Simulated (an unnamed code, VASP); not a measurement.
## HfO2: VASP beside the unnamed code

```xyz
6
Lattice="4.8804 0.0000 0.0000 0.0000 4.8804 0.0000 0.0000 0.0000 3.2377" Properties=species:S:1:pos:R:3 pbc="T T T"
Hf    0.0000    0.0000    0.0000
Hf    2.4402    2.4402    1.6188
O     0.9508    3.9296    1.6188
O     1.4894    1.4894    0.0000
O     3.3910    3.3910    0.0000
O     3.9296    0.9508    1.6188
```

Alike in both runs: functional PBE; k mesh 6 × 6 × 8; occupations gaussian, width 0.02 eV; no spin polarisation.

The unnamed code relaxed the structure, and its values are those at the end. VASP's run is a single point on that final structure, the one shown.

|  | VASP | unnamed code |
| --- | --- | --- |
| version | VASP 6.6.1 | unnamed code |
| potentials or method | VASP PAW PBE potentials, release 64 (Hf_pv, O) | scalar-relativistic, plane waves, PAW |
| plane-wave cutoff (eV) | 520 | 420 |
| valence electrons in the cell | 44 | 76 |

The unnamed code gave:

```
gap on the k mesh at the Fermi level (eV) : 3.90
least direct gap on the mesh (eV)         : 3.90
pressure (GPa)                            : 0.0
rms of the force components (eV/Å)        : 0.001
```

Which values does VASP return?

gap on the k mesh at the Fermi level (eV): 3.84; least direct gap on the mesh (eV): 3.84; pressure (GPa): -2.7; rms of the force components (eV/Å): 0.024.

VASP's potentials hold 44 valence electrons a cell and the unnamed code's 76, so a difference there can come from the potentials and not from the codes.

Neither program's run includes spin-orbit coupling.

Time and hardware:

- unnamed code: 41 s of wall time on 1 thread of an Arm Neoverse V2, started by `dft run input.yaml --threads 1 --pin off --max-ram 2560MiB --backend cpu --events-out ev --progress --plain --runs-dir out`.

Each run was timed once on a host shared with other jobs, which can slow it. The unnamed code's time covers its whole relaxation, of 5 steps. The unnamed code was a development build. These times show the scale of the cost.
